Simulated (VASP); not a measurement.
Wanted: the native input for a VASP 6.6.1 run.

```
Task                               : single point
Functional                         : HSE06
Potentials or basis                : VASP PAW PBE potentials, release 64 (Fe, Br, I)
Cutoff                             : 520 eV
k mesh                             : 6 × 6 × 1
Occupations                        : gaussian, width 0.01 eV
Spin                               : no spin polarisation
Dipole correction                  : yes
Grid for exact exchange (PRECFOCK) : Normal
Further INCAR settings             : ALGO = Normal; EDIFF = 1e-06; NBANDS = 18
Share of exact exchange            : 0.25
Screening parameter                : 0.2079 1/Å
```

FeIBr, a slab with vacuum:

```
Fe Br I
1.0
     3.73419    0.00000    0.00000
    -1.86710    3.23390    0.00000
     0.00000    0.00000   30.04008
Fe Br I
1 1 1
Direct
  0.00000 0.00000 0.30062
  0.33333 0.66667 0.34506
  0.66667 0.33333 0.25312
```

The input as run:

POSCAR

```
FeIBr
1.0
    3.7341909416      0.0000000000      0.0000000000
   -1.8670954708      3.2339042180      0.0000000000
    0.0000000000      0.0000000000     30.0400842064
Fe Br I
1 1 1
Direct
    0.0000000000      0.0000000000      0.3006199479
    0.3333333333      0.6666666667      0.3450613275
    0.6666666667      0.3333333333      0.2531178029
```

INCAR.step1

```
SYSTEM = FeIBr
PREC = Accurate ; ENCUT = 520
EDIFF = 1E-5 ; ISMEAR = 0
SIGMA = 0.01 ; LREAL = .FALSE.
LASPH = .TRUE. ; NELM = 80
ALGO = Normal ; ISIF = 2
LWAVE = .TRUE. ; LDIPOL = .TRUE.
IDIPOL = 3 ; DIPOL = 0.5 0.5 0.300
GGA = PE ; NBANDS = 18
```

INCAR.step2

```
SYSTEM = FeIBr
PREC = Accurate ; ENCUT = 520
EDIFF = 1E-6 ; ISMEAR = 0
SIGMA = 0.01 ; LREAL = .FALSE.
LASPH = .TRUE. ; NELM = 80
ALGO = Normal ; ISIF = 2
LWAVE = .FALSE. ; LCHARG = .TRUE.
LDIPOL = .TRUE. ; IDIPOL = 3
DIPOL = 0.5 0.5 0.300 ; GGA = PE
LHFCALC = .TRUE. ; HFSCREEN = 0.2079
PRECFOCK = Normal ; LELF = .TRUE.
LVHAR = .TRUE. ; LVACPOTAV = .TRUE.
ISTART = 1 ; NBANDS = 18
```

KPOINTS

```
Automatic mesh
0
G
  6 6 1
  0 0 0
```

Potentials or basis: VASP PAW PBE potentials, release 64 (Fe, Br, I).

Launch:

```sh
$ cat potpaw_PBE.64/Fe/POTCAR potpaw_PBE.64/Br/POTCAR potpaw_PBE.64/I/POTCAR > POTCAR
$ cp INCAR.step1 INCAR
$ mpirun -np 1 vasp_std > vasp.out
$ cp INCAR.step2 INCAR
$ mpirun -np 1 vasp_std > vasp.out
```

It gave:

```json
{
 "Largest force": "0.332 eV/Å",
 "Band gap on the k mesh": "3.76 eV (least direct gap 3.77 eV)"
}
```

Caveat: the PAW data sets were made with another functional, which shifts forces and pressure a little; spin-orbit coupling is left out, which moves the levels of the heavy elements; the run has no spin polarisation.

It took 110 min on 1 thread of AMD EPYC 7R13, with other jobs on the host, peak memory 0.64 GiB.
